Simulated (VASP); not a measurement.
# PbS: relaxation of cell and atoms with PBE

PbS:

```
Pb S
1.0
     4.19420    0.00000    0.00000
     2.09710    3.63229    0.00000
     2.09710    1.21076    3.42455
Pb S
1 1
Direct
  0.00000 0.00000 0.00000
  0.50000 0.50000 0.50000
```

```yaml
Program: VASP 6.6.1
Task: relaxation of cell and atoms
Functional: PBE
Potentials_or_basis: VASP PAW PBE potentials, release 64 (Pb_d, S)
Cutoff: 500 eV
k_mesh: 6 × 6 × 6
Occupations: fermi-dirac, width 0.01 eV
Spin: no spin polarisation
Target_pressure: 8 GPa
Dipole_correction: no
Further_INCAR_settings: ALGO = Normal; EDIFF = 1e-07; IBRION = 2; EDIFFG = -0.02; NSW = 80; ISIF = 3
```

```yaml
Relaxed_volume: 24.02 Å³/atom
Relaxed_cell: a = 4.080 Å, b = 4.080 Å, c = 4.080 Å, α = 60.00°, β = 60.00°, γ = 60.00°
Space_group_after_relaxing_to_0.1_Å: Fm-3m (No. 225)
Energy_change_on_relaxing_the_run_minimises_the_enthalpy: +63.9 meV/atom
Ionic_steps: 3
Pressure_after_relaxing: 8.1 GPa
Band_gap_on_the_k_mesh: 0.02 eV
```

The path:
```tsv
step	energy change (eV)	largest force (eV/Å)	pressure (GPa)	volume (Å³)
1	0.0000	0.0000	2.14	52.17
2	0.3051	0.0000	13.19	45.30
3	0.1279	0.0000	8.08	48.04
```

Final structure:
```yaml
crystal:
  lattice:
    - [4.08039, 0.00000, 0.00000]
    - [2.04020, 3.53372, 0.00000]
    - [2.04020, 1.17791, 3.33163]
  atoms:
    - { symbol: Pb, position: [0.00000, 0.00000, 0.00000] }
    - { symbol: S, position: [0.50000, 0.50000, 0.50000] }
```

Levels at points of the mesh, in eV from the valence-band top:
```tsv
k point	band 7	band 8	band 9	band 10	band 11	band 12	band 13	band 14
(0.00, 0.00, 0.00)	-5.99	-2.72	-2.72	-2.72	5.35	5.35	5.35	6.39
(0.50, 0.00, 0.00)	-9.49	-2.26	-2.26	0.00	0.02	1.65	1.65	8.64
(0.50, 0.50, 0.00)	-7.45	-6.06	-4.13	-4.13	3.37	5.74	5.89	5.89
```

Run time: 26 s on 1 thread of Intel Xeon 8259CL, on a shared host, peak memory 0.19 GiB.

Caveat: the cell is relaxed towards a set pressure, so the run minimises the enthalpy, not the energy; spin-orbit coupling is left out, which moves the levels of the heavy elements. A k mesh can miss the band edges.
